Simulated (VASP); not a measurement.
# SrO (Fm-3m) in VASP: notebook

Runs on SrO. Level: PBE. Tasks: single point, relaxation of cell and atoms.

All numbers are computed with VASP 6.6.1; they aren't measurements. Logs are shortened: lines on timing, memory, paths and dates and some standing lists are left out, and cuts for length are marked.

### Step 1. The cell of the first run

It takes space group Fm-3m (No. 225, cubic). The conventional cell has a = 5.161 Å, b = 5.161 Å, c = 5.161 Å, α = 90.00°, β = 90.00°, γ = 90.00°. Within 3.4 Å of Sr (site symmetry m-3m) lie 6 O at 2.58 Å. O (site symmetry m-3m) has 6 Sr at 2.58 Å within 3.4 Å.

### Step 2. Single point, PBE

Contents of INCAR:

```
SYSTEM = SrO
PREC = Accurate
ENCUT = 600
EDIFF = 1E-6
ISMEAR = 0
SIGMA = 0.1
LREAL = .FALSE.
LASPH = .TRUE.
NELM = 120
ALGO = Normal
ISIF = 2
LWAVE = .FALSE.
LCHARG = .FALSE.
GGA = PE
NBANDS = 15
GGA_COMPAT = .FALSE.
```

Contents of KPOINTS:

```
Automatic mesh
0
G
  6 6 6
  0 0 0
```

Contents of POSCAR:

```
SrO
1.0
    0.0000000000      2.5806600000      2.5806600000
    2.5806600000      0.0000000000      2.5806600000
    2.5806600000      2.5806600000      0.0000000000
Sr O
1 1
Direct
    0.0000000000      0.0000000000      0.0000000000
    0.5000000000      0.5000000000      0.5000000000
```

Potentials or basis: VASP PAW PBE potentials, release 64 (Sr_sv, O).

The run is started by

```sh
> cat potpaw_PBE.64/Sr_sv/POTCAR potpaw_PBE.64/O/POTCAR > POTCAR
> mpirun -np 1 vasp_std > vasp.out
```

OUTCAR:

```text
SYSTEM = SrO
   PREC = Accurate
   ENCUT = 600
   EDIFF = 1E-6
   ISMEAR = 0
   LREAL = .FALSE.
   LASPH = .TRUE.
   NELM = 120
   ISIF = 2
   GGA = PE

 ion  position               nearest neighbor table
   1  0.000  0.000  0.000-   2 2.58   2 2.58   2 2.58   2 2.58   2 2.58   2 2.58
   2  0.500  0.500  0.500-   1 2.58   1 2.58   1 2.58   1 2.58   1 2.58   1 2.58

  LATTYP: Found a face centered cubic cell.
 ALAT       =     5.1613200000

  Lattice vectors:

 A1 = (   0.0000000000,   2.5806600000,   2.5806600000)
 A2 = (   2.5806600000,   0.0000000000,   2.5806600000)
 A3 = (   2.5806600000,   2.5806600000,   0.0000000000)

Analysis of symmetry for initial positions (statically):
=====================================================================
 Subroutine PRICEL returns:
 Original cell was already a primitive cell.

 Routine SETGRP: Setting up the symmetry group for a
 face centered cubic supercell.

 Subroutine GETGRP returns: Found 48 space group operations
 (whereof 48 operations were pure point group operations)
 out of a pool of 48 trial point group operations.

The static configuration has the point symmetry O_h .

Analysis of symmetry for dynamics (positions and initial velocities):
=====================================================================
 Subroutine PRICEL returns:
 Original cell was already a primitive cell.

 Routine SETGRP: Setting up the symmetry group for a
 face centered cubic supercell.

 Subroutine GETGRP returns: Found 48 space group operations
 (whereof 48 operations were pure point group operations)
 out of a pool of 48 trial point group operations.

The dynamic configuration has the point symmetry O_h .

 Subroutine INISYM returns: Found 48 space group operations
 (whereof 48 operations are pure point group operations),
 and found     1 'primitive' translations

----------------------------------------------------------------------------------------

                                     Primitive cell

  volume of cell :      34.3734

  direct lattice vectors                    reciprocal lattice vectors
     0.000000000  2.580660000  2.580660000    -0.193748886  0.193748886  0.193748886
     2.580660000  0.000000000  2.580660000     0.193748886 -0.193748886  0.193748886
     2.580660000  2.580660000  0.000000000     0.193748886  0.193748886 -0.193748886

  length of vectors
     3.649604372  3.649604372  3.649604372     0.335582914  0.335582914  0.335582914

  position of ions in fractional coordinates (direct lattice)
     0.000000000  0.000000000  0.000000000
     0.500000000  0.500000000  0.500000000

  ion indices of the primitive-cell ions
[... 79 lines left out ...]
   EMIN   =  10.00;   EMAX   =-10.00  energy-range for DOS
   EFERMI =   0.00;   METHOD = LEGACY
   ISMEAR =     0;   SIGMA  =   0.10  broadening in eV -4-tet -1-fermi 0-gaus
   EFERMI_NEDOS =   21; number of points for ismear=-14 and -15
   IALGO  =     38    algorithm
   IMIX   =      4    mixing-type and parameters
     AMIX     =   0.40;   BMIX     =  1.00
     AMIX_MAG =   1.60;   BMIX_MAG =  1.00
  volume/ion in A,a.u.               =      17.19       115.98
  Fermi-wavevector in a.u.,A,eV,Ry     =   1.268744  2.397579 21.901456  1.609712
  Thomas-Fermi vector in A             =   2.401823
   LORBIT       =      0    0 simple, 1 ext, 2 COOP (PROOUT), +10 PAW based schemes
   GGA     = PE    functional components
   LHFCALC =     F    Hartree Fock is set to
   AEXX    =    0.0000 exact exchange contribution
   IVDW    =     0    specifies the selected vdW correction
   LEPSILON=     F    determine dielectric tensor
   LRPA    =     F    only Hartree local field effects (RPA)
 non-spin polarized calculation
 Gauss-broadening in eV      SIGMA  =   0.10
  energy-cutoff  :      600.00
  volume of cell :       34.37
 maximum number of plane-waves:      1167
 NGX is ok and might be reduce to    30

 number of electron      15.9999998 magnetization

 Free energy of the ion-electron system (eV)
  ---------------------------------------------------
  ext. energy  EPLUGINS =         0.00000000
  ---------------------------------------------------
  free energy    TOTEN  =       -12.04994254 eV

  energy without entropy =      -12.04994254  energy(sigma->0) =      -12.04994254

 E-fermi :   2.0434     XC(G=0):  -9.9731

 val. band max:        1.6096296654   @ k =   0.0000   0.0000   0.0000
 cond. band min:       4.8814504750   @ k =   0.5000   0.5000   0.0000
 fundamental gap:      3.2718208096
 Fermi energy:         2.0433507752

 k-point     1 :       0.0000    0.0000    0.0000
  band No.  band energies     occupation
      1     -30.8185      2.00000
      2     -13.4663      2.00000
      3     -12.4679      2.00000
      4     -12.4679      2.00000
      5     -12.4679      2.00000
      6       1.6096      2.00000
      7       1.6096      2.00000
      8       1.6096      2.00000
      9       5.5133      0.00000
     10       7.7960      0.00000
     11       7.7960      0.00000
     12       7.7960      0.00000
     13       9.9380      0.00000
     14       9.9380      0.00000
[... 257 lines left out ...]
      2     -14.0238      2.00000
      3     -13.2550      2.00000
      4     -12.9700      2.00000
      5     -12.0585      2.00000
      6       0.7359      2.00000
      7       1.1337      2.00000
      8       1.2633      2.00000
      9       6.2446      0.00000
     10       9.1399      0.00000
     11       9.9842      0.00000
     12      12.5172      0.00000
     13      12.6225      0.00000
     14      14.4443      0.00000
     15      14.9743      0.00000

------------------------ aborting loop because EDIFF is reached ----------------------------------------

  FORCE on cell =-STRESS in cart. coord.  units (eV):
  Direction    XX          YY          ZZ          XY          YZ          ZX
  --------------------------------------------------------------------------------------
  -------------------------------------------------------------------------------------
  Total        0.4697193      0.4697193      0.4697193      0.0000000      0.0000000     -0.0000000
  in kB       21.8940761     21.8940761     21.8940761      0.0000000      0.0000000     -0.0000000
  external PRESSURE =      21.8940761 kB  Pullay stress =       0.0000000 kB

 VOLUME and BASIS-vectors are now :
 -----------------------------------------------------------------------------
  energy-cutoff  :      600.00
  volume of cell :       34.37
      direct lattice vectors                 reciprocal lattice vectors
     0.000000000  2.580660000  2.580660000    -0.193748886  0.193748886  0.193748886
     2.580660000  0.000000000  2.580660000     0.193748886 -0.193748886  0.193748886
     2.580660000  2.580660000  0.000000000     0.193748886  0.193748886 -0.193748886

 POSITION                                       TOTAL-FORCE (eV/Angst)
 -----------------------------------------------------------------------------------
      0.00000      0.00000      0.00000         0.000000      0.000000      0.000000
      2.58066      2.58066      2.58066         0.000000      0.000000     -0.000000
 -----------------------------------------------------------------------------------
    total drift:                                0.000000      0.000000      0.000000

  FREE ENERGIE OF THE ION-ELECTRON SYSTEM (eV)
  ---------------------------------------------------
  free  energy   TOTEN  =       -12.0499425420 eV

  energy  without entropy=      -12.0499425419  energy(sigma->0) =      -12.04994254
```

It took 16 s on 1 thread of Intel Xeon 8481C, shared host; peak memory 0.17 GiB.

Results:

| Quantity | Value |
| --- | --- |
| Free energy | -12.0499 eV |
| Pressure | 2.2 GPa |
| Band gap on the k mesh | 3.27 eV (least direct gap 3.37 eV) |

### Step 3. Single point, PBE

This run uses another cell than the first one, of 17.52 Å³/atom.

Contents of INCAR:

```
PREC = Accurate
ENCUT = 600
EDIFF = 1E-6
ISMEAR = 0
SIGMA = 0.02
LREAL = F
LASPH = T
NELM = 120
ALGO = Normal
ISIF = 2
LWAVE = F
LCHARG = T
GGA = PE
LELF = T
LVHAR = T
NBANDS = 15
GGA_COMPAT = F
```

Contents of KPOINTS:

```
Automatic mesh
0
Gamma
  8 8 8
```

Contents of POSCAR:

```
SrO
1.0
    0.0000000000      2.5974675052      2.5974675052
    2.5974675052      0.0000000000      2.5974675052
    2.5974675052      2.5974675052      0.0000000000
Sr O
1 1
Direct
    0.0000000000      0.0000000000      0.0000000000
    0.5000000000      0.5000000000      0.5000000000
```

Potentials or basis: VASP PAW PBE potentials, release 64 (Sr_sv, O).

The run is started by

```sh
> cat potpaw_PBE.64/Sr_sv/POTCAR potpaw_PBE.64/O/POTCAR > POTCAR
> mpirun -np 1 vasp_std > vasp.out
```

Run time: 22 s. Hardware: 1 thread of Intel Xeon (Emerald Rapids), shared host; peak memory 0.18 GiB.

It converged, with:

```
Free energy            : -12.0563 eV
Pressure               : 0.4 GPa
Band gap on the k mesh : 3.28 eV (least direct gap 3.39 eV)
```

Levels at points of the mesh, in eV from the valence-band top:
```
           k point  band 4  band 5  band 6  band 7  band 8  band 9  band 10  band 11  band 12  band 13
(0.00, 0.00, 0.00)  -14.17  -14.17    0.00    0.00    0.00    3.77     6.14     6.14     6.14     8.24
(0.50, 0.00, 0.00)  -14.24  -12.99   -2.11   -1.08   -1.08    6.42     8.21     8.67     8.67    11.62
(0.50, 0.50, 0.00)  -14.50  -14.50   -0.48   -0.11   -0.11    3.28     7.57     9.97    10.11    10.84
```

### Step 4. Relaxation of cell and atoms, PBE

Contents of INCAR:

```
PREC = Accurate
ENCUT = 600
EDIFF = 1E-7
ISMEAR = 0
SIGMA = 0.02
LREAL = F
LASPH = T
NELM = 120
ALGO = Normal
ISIF = 3
LWAVE = F
LCHARG = F
GGA = PE
IBRION = 2
NSW = 100
EDIFFG = -0.002
GGA_COMPAT = F
NELMIN = 4
```

KPOINTS is that of step 3.

Contents of POSCAR:

```
SrO
1.0
    0.0000000000      2.5806600000      2.5806600000
    2.5806600000      0.0000000000      2.5806600000
    2.5806600000      2.5806600000      0.0000000000
Sr O
1 1
Direct
    0.0000000000      0.0000000000      0.0000000000
    0.5000000000      0.5000000000      0.5000000000
```

The run is started by

```sh
> cat potpaw_PBE.64/Sr_sv/POTCAR potpaw_PBE.64/O/POTCAR > POTCAR
> mpirun -np 1 vasp_std > vasp.out
```

It took 50 s on 1 thread of Intel Xeon 8481C, shared host; peak memory 0.18 GiB.

Results (log left out):

```yaml
Free_energy: -12.0558 eV
Relaxed_volume: 17.61 Å³/atom
Relaxed_cell: a = 3.680 Å, b = 3.680 Å, c = 3.680 Å, α = 60.00°, β = 60.00°, γ = 60.00°
Space_group_after_relaxing_to_0.1_Å: Fm-3m (No. 225)
Energy_gained_by_relaxing: 2.9 meV/atom
Ionic_steps: 3
Pressure_after_relaxing: 0.0 GPa
Band_gap_on_the_k_mesh: 3.28 eV (least direct gap 3.39 eV)
```

The path:
```csv
step,energy change (eV),largest force (eV/Å),pressure (GPa),volume (Å³)
1,0.0000,0.0000,2.19,34.37
2,-0.0049,0.0000,-0.75,35.55
3,-0.0057,0.0000,0.00,35.23
```

Final structure:
```
CELL_PARAMETERS angstrom
0.00000 2.60188 2.60188
2.60188 0.00000 2.60188
2.60188 2.60188 0.00000
ATOMIC_POSITIONS crystal
Sr 0.00000 0.00000 0.00000
O 0.50000 0.50000 0.50000
```

Levels at points of the mesh, in eV from the valence-band top:
```tsv
k point	band 6	band 7	band 8	band 9	band 10	band 11
(0.00, 0.00, 0.00)	0.00	0.00	0.00	3.73	6.13	6.13
(0.50, 0.00, 0.00)	-2.10	-1.07	-1.07	6.40	8.17	8.64
(0.50, 0.50, 0.00)	-0.49	-0.11	-0.11	3.28	7.54	9.94
```

A k mesh can miss the band edges. PBE usually gives volumes a little too large and moduli too small.

### Step 5. Summary

```csv
task,cell,k mesh,smearing,gap on the mesh (eV),pressure (GPa)
single point,"a = 3.650 Å, angles 60.0°, 2 atoms",6 × 6 × 6,gaussian 0.1 eV,3.27,2.2
single point,"a = 3.673 Å, angles 60.0°, 2 atoms",8 × 8 × 8,gaussian 0.02 eV,3.28,0.4
relaxation of cell and atoms,"relaxed from a = 3.650 Å, angles 60.0°, 2 atoms",8 × 8 × 8,gaussian 0.02 eV,3.28,0.0
```

Alike in all rows: level PBE; potentials or basis VASP PAW PBE potentials, release 64 (Sr_sv, O); no spin polarisation; cutoff (eV) 600.

Absolute energies hang on the potentials; compare differences alone.
